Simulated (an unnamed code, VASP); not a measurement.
# HgTe: VASP beside the unnamed code

The input INCAR:

```
PREC = Accurate
ENCUT = 520
EDIFF = 1E-6
ISMEAR = 0
SIGMA = 0.02
LREAL = False
LASPH = True
NELM = 80
ALGO = Normal
ISIF = 2
LWAVE = False
LCHARG = False
GGA = PE
NBANDS = 36
```

KPOINTS

```
regular mesh
0
Gamma
  1 1 1
```

POSCAR

```
HgTe
1.0
    4.6554375016      0.0000000000      0.0000000000
   -2.3277187508      4.0317271421      0.0000000000
    0.0000000000      0.0000000000     10.4231886400
Hg Te
3 3
Direct
    0.3161415300      0.3161415300      0.0000000000
    0.0000000000      0.6838584700      0.6666666667
    0.6838584700      0.0000000000      0.3333333333
    0.4855709500      0.4855709500      0.5000000000
    0.0000000000      0.5144290500      0.1666666667
    0.5144290500      0.0000000000      0.8333333333
```

Input for the unnamed code:

```yaml
crystal:
  lattice:
    - [4.6554375016, 0.0, 0.0]
    - [-2.3277187508, 4.0317271421, 0.0]
    - [0.0, 0.0, 10.42318864]
  atoms:
    - { symbol: Hg, position: [0.31614153, 0.31614153, 0.0] }
    - { symbol: Hg, position: [0.0, 0.68385847, 0.6666666667] }
    - { symbol: Hg, position: [0.68385847, 0.0, 0.3333333333] }
    - { symbol: Te, position: [0.48557095, 0.48557095, 0.5] }
    - { symbol: Te, position: [0.0, 0.51442905, 0.1666666667] }
    - { symbol: Te, position: [0.51442905, 0.0, 0.8333333333] }
basis:
  ecutwfc: 420
kpoints:
  mp_grid: { grid: [1, 1, 1] }
hamiltonian:
  xc: pbe
scf:
  occupations: { method: gaussian, width: 0.02 }
output:
  forces: true
  stress: true
  eigenvalues: true
```

Alike in both runs: task single point; functional PBE; k mesh 1 × 1 × 1; occupations gaussian, width 0.02 eV; no spin polarisation.

|  | VASP | unnamed code |
| --- | --- | --- |
| version | VASP 6.6.1 | unnamed code |
| potentials or method | VASP PAW PBE potentials, release 64 (Hg, Te), cutoff 520 eV | scalar-relativistic, plane waves, PAW |
| valence electrons in the cell | 54 | 108 |

VASP gave:

* gap on the k mesh at the Fermi level (eV): 0.58
* least direct gap on the mesh (eV): 0.58
* pressure (GPa): 18.5
* traceless stress, the component that is largest in VASP (GPa): -3.38
* rms of the force components (eV/Å): 0.231

Question: Estimate the unnamed code's values.

Answer: gap on the k mesh at the Fermi level (eV): 0.60; least direct gap on the mesh (eV): 0.60; pressure (GPa): 18.0; traceless stress, the component that is largest in VASP (GPa): -3.30; rms of the force components (eV/Å): 0.230.

Atom by atom the forces differ by 0.020 eV/Å (rms over components). VASP's potentials hold 54 valence electrons a cell and the unnamed code's 108, so a difference there can come from the potentials and not from the codes.

The k mesh is coarse, so the values compare programs but aren't converged. Spin-orbit coupling is off throughout.

Cost of the runs:

|  | VASP | unnamed code |
| --- | --- | --- |
| wall time | not given | 2 s |
| run on | 1 core | 1 thread |
| processor | Intel Xeon 8259CL | Intel Xeon at 2.7 GHz |
| launch command | `mpirun -np 1 vasp_gam > vasp.out` | `dft run input.yaml --threads 1 --pin off --max-ram 2560MiB --backend cpu --events-out ev --progress --plain --runs-dir out` |

Each time is that of a single run on a host shared with other jobs, which can slow it. A run may also have computed things that aren't shown. The unnamed code was a development build. These times show the scale of the cost.
